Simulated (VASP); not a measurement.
A run of VASP 6.6.1:

File INCAR:

```
SYSTEM = LiZr8O16
PREC = Accurate ; ENCUT = 650
EDIFF = 1E-6 ; ISMEAR = -1
SIGMA = 0.01 ; LREAL = .FALSE.
LASPH = .TRUE. ; NELM = 120
ALGO = Normal ; ISIF = 2
LWAVE = .FALSE. ; LCHARG = .FALSE.
GGA = PE ; NELECT = 194.0
NBANDS = 116 ; GGA_COMPAT = .FALSE.
```

KPOINTS

```
Automatic mesh
0
Gamma
  1 1 1
  0.25 0.25 0.25
```

The input POSCAR:

```
LiZr8O16
1.0
   -0.8918264800      5.2417205100      5.3046396200
    4.2974452700      0.0000000000      5.2928975700
    5.1892717500      5.2417205100     -0.0117420500
Zr O Li
8 16 1
Direct
    0.0111952643      0.7791915414      0.9443029189
    0.5054394193      0.2819554119      0.4440962039
    0.0530741047      0.2383447520      0.4838559866
    0.5656244984      0.7285359776      0.9769019593
    0.4468743243      0.2618219882      0.0101456883
    0.9245741349      0.7676711151      0.5208185326
    0.4888490668      0.7181598256      0.5624790690
    0.9879026763      0.2208701761      0.0501586768
    0.4506015336      0.3769749921      0.6977653664
    0.9546971362      0.8758802014      0.1967646060
    0.3024473940      0.0180178989      0.0497091113
    0.7982046524      0.5274155187      0.5480595304
    0.3673256712      0.6544683821      0.8918590751
    0.8637945722      0.1564747361      0.3908132765
    0.3892647286      0.0834404147      0.3663379885
    0.8930925968      0.5818722125      0.8613693786
    0.1090750322      0.4136467554      0.1283138386
    0.5993421244      0.9188323740      0.6367044155
    0.1369298229      0.8402116841      0.5938370101
    0.6354642863      0.3430344137      0.1048462097
    0.1963296887      0.4871697207      0.4443981157
    0.7009566592      0.9692609875      0.9493315745
    0.0543399310      0.1175299897      0.7961677944
    0.5395666380      0.6272687361      0.3009378134
    0.2670603553      0.8057754991      0.3100570412
```

Potentials or basis: VASP PAW PBE potentials, release 64 (Zr_sv, O, Li_sv).

Command:

```bash
$ cat potpaw_PBE.64/Zr_sv/POTCAR potpaw_PBE.64/O/POTCAR potpaw_PBE.64/Li_sv/POTCAR > POTCAR
$ mpirun -np 1 vasp_std > vasp.out
```

Hardware: 1 thread of Intel(R) Xeon(R) Processor (Emerald Rapids) (shared host).

Question: Estimate the wall time of this run.

Answer: Wall time 4.1 min on 1 thread of Intel(R) Xeon(R) Processor (Emerald Rapids), with other jobs on the host, peak memory 0.59 GiB. Counts: scf iterations 16, k points 2.
